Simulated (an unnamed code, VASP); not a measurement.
Given: the input of a run of the unnamed code on TiSe2.

Contents of input.yaml:

```yaml
crystal:
  lattice:
    - [3.4882103579, 0.0, 0.0]
    - [-1.744105179, 3.0208787837, 0.0]
    - [0.0, 0.0, 5.9228549177]
  atoms:
    - { symbol: Se, position: [0.6666666667, 0.3333333333, 0.7448] }
    - { symbol: Se, position: [0.3333333333, 0.6666666667, 0.2552] }
    - { symbol: Ti, position: [0.0, 0.0, 0.0] }
hamiltonian:
  xc: lda
  pseudopotentials: { kind: paw }
kpoints:
  mp_grid: { grid: [9, 9, 5] }
scf:
  occupations: { method: fermi_dirac, width: 0.05 }
output:
  forces: true
  stress: true
  eigenvalues: true
```

Potentials or basis: unnamed-code PAW.

Run with:

```sh
$ dft run input.yaml --threads 1 --pin off --max-ram 3584MiB --backend cpu --events-out ev --progress --plain --runs-dir out
```

**Question.** Translate it to VASP 6.6.1. Potentials there: VASP PAW LDA potentials, release 64 (Se, Ti_sv).

**Answer.** As run (the cutoff follows the program's own potentials):

File INCAR:

```
SYSTEM = TiSe2
PREC = Accurate
ENCUT = 500
EDIFF = 1E-6
ISMEAR = -1
SIGMA = 0.05
LREAL = .FALSE.
LASPH = .TRUE.
NELM = 120
ALGO = Normal
ISIF = 2
LWAVE = .FALSE.
LCHARG = .FALSE.
GGA = CA
NBANDS = 19
GGA_COMPAT = .FALSE.
```

KPOINTS

```
Automatic mesh
0
G
  9 9 5
  0 0 0
```

File POSCAR:

```
TiSe2
1.0
    3.4882103579      0.0000000000      0.0000000000
   -1.7441051790      3.0208787837      0.0000000000
    0.0000000000      0.0000000000      5.9228549177
Se Ti
2 1
Direct
    0.6666666667      0.3333333333      0.7448000000
    0.3333333333      0.6666666667      0.2552000000
    0.0000000000      0.0000000000      0.0000000000
```

Potentials or basis: VASP PAW LDA potentials, release 64 (Se, Ti_sv).

Run with:

```sh
$ cat potpaw_LDA.64/Se/POTCAR potpaw_LDA.64/Ti_sv/POTCAR > POTCAR
$ mpirun -np 1 vasp_std > vasp.out
```

Both were run:

|  | VASP | unnamed code | unnamed code less VASP |
| --- | --- | --- | --- |
| gap on the k mesh at the Fermi level (eV) | none | none | - |
| pressure (GPa) | -1.2 | -1.5 | -0.24 |
| traceless stress, the component that is largest in VASP (GPa) | 0.83 | 0.81 | -0.015 |
| rms of the force components (eV/Å) | 0.078 | 0.060 | -0.0179 |

LDA's correlation is that of Perdew and Zunger in VASP and of Perdew and Wang (1992) in the unnamed code. Atom by atom the forces differ by 0.018 eV/Å (rms over components). A gap of «none» marks a metal or a gap that the smearing closes. VASP's potentials hold 24 valence electrons a cell and the unnamed code's 44, so a difference there can come from the potentials and not from the codes.

Cost of the runs:

|  | unnamed code | VASP |
| --- | --- | --- |
| wall time | 1.9 s | not given |
| run on | 2 threads | 1 core |
| processor | Arm Neoverse V2 | Intel Xeon 8259CL |
| launch command | `dft run input.yaml --threads 2 --pin off --max-ram 5632MiB --backend cpu --events-out ev --progress --plain --runs-dir out` | `mpirun -np 1 vasp_std > vasp.out` |

Each time is that of a single run on a host shared with other jobs, which can slow it. A run may also have computed things that aren't shown. The unnamed code was a development build.
